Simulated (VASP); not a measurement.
Wanted: the native input for a VASP 6.6.1 run.

* Task: single point
* Functional: r2SCAN
* Potentials or basis: VASP PAW PBE potentials, release 64 (B, As)
* Cutoff: 520 eV
* k mesh: 10 × 10 × 10
* Occupations: gaussian, width 0.01 eV
* Spin: no spin polarisation
* Dipole correction: no
* Further INCAR settings: ALGO = Normal; EDIFF = 1e-06; NBANDS = 11

The system is BAs.

```
B As
1.0
     0.03890    2.38293    2.38293
     2.38293    0.03890    2.38293
     2.38293    2.38293    0.03890
B As
1 1
Direct
  0.00071 0.00071 0.00071
  0.24929 0.24929 0.24929
```

This cell differs from its parent crystal: epitaxial 111 strain -2.0%.

The input as run:

POSCAR

```
BAs
1.0
    0.0389016854      2.3829319374      2.3829319374
    2.3829319374      0.0389016854      2.3829319374
    2.3829319374      2.3829319374      0.0389016854
B As
1 1
Direct
    0.0007143549      0.0007143549      0.0007143549
    0.2492856451      0.2492856451      0.2492856451
```

INCAR.step1

```
SYSTEM = BAs
ALGO     = Normal         ! electronic algorithm
EDIFF    = 1E-4           ! SCF threshold, eV
ENCUT    = 520            ! plane-wave cutoff, eV
GGA      = PE             ! functional
ISMEAR   = 0              ! smearing method
LASPH    = .True.         ! aspherical terms in the spheres
LCHARG   = .False.        ! write CHGCAR
LREAL    = .False.        ! projectors in reciprocal space
LWAVE    = .True.         ! write WAVECAR
NBANDS   = 11             ! bands
NELM     = 100            ! most SCF steps
PREC     = Accurate       ! precision mode
SIGMA    = 0.01           ! smearing width, eV
```

INCAR.step2

```
SYSTEM = BAs
ALGO     = Normal         ! electronic algorithm
EDIFF    = 1E-6           ! SCF threshold, eV
ENCUT    = 520            ! plane-wave cutoff, eV
ISIF     = 2              ! what is computed and relaxed
ISMEAR   = 0              ! smearing method
ISTART   = 1            
LASPH    = .True.         ! aspherical terms in the spheres
LCHARG   = .False.        ! write CHGCAR
LMIXTAU  = .True.       
LREAL    = .False.        ! projectors in reciprocal space
LWAVE    = .False.        ! write WAVECAR
METAGGA  = R2SCAN         ! meta-GGA
NBANDS   = 11             ! bands
NELM     = 100            ! most SCF steps
PREC     = Accurate       ! precision mode
SIGMA    = 0.01           ! smearing width, eV
```

KPOINTS

```
k-points
0
Gamma
  10 10 10
  0 0 0
```

Potentials or basis: VASP PAW PBE potentials, release 64 (B, As).

The run is started by

```sh
$ cat potpaw_PBE.64/B/POTCAR potpaw_PBE.64/As/POTCAR > POTCAR
$ cp INCAR.step1 INCAR
$ mpirun -np 1 vasp_std > vasp.out
$ cp INCAR.step2 INCAR
$ mpirun -np 1 vasp_std > vasp.out
```

It gave:

| Quantity | Value |
| --- | --- |
| Pressure | 5.9 GPa |
| Largest force | 0.006 eV/Å |
| Band gap on the k mesh | 1.23 eV (least direct gap 3.08 eV) |

Caveat: the cell differs from its parent crystal (epitaxial 111 strain -2.0%); the cell stands under pressure; the PAW data sets were made with another functional, which shifts forces and pressure a little.

Run time: 76 s on 1 thread of Intel(R) Xeon(R) 6975P-C (Granite Rapids) (shared host), peak memory 0.18 GiB.
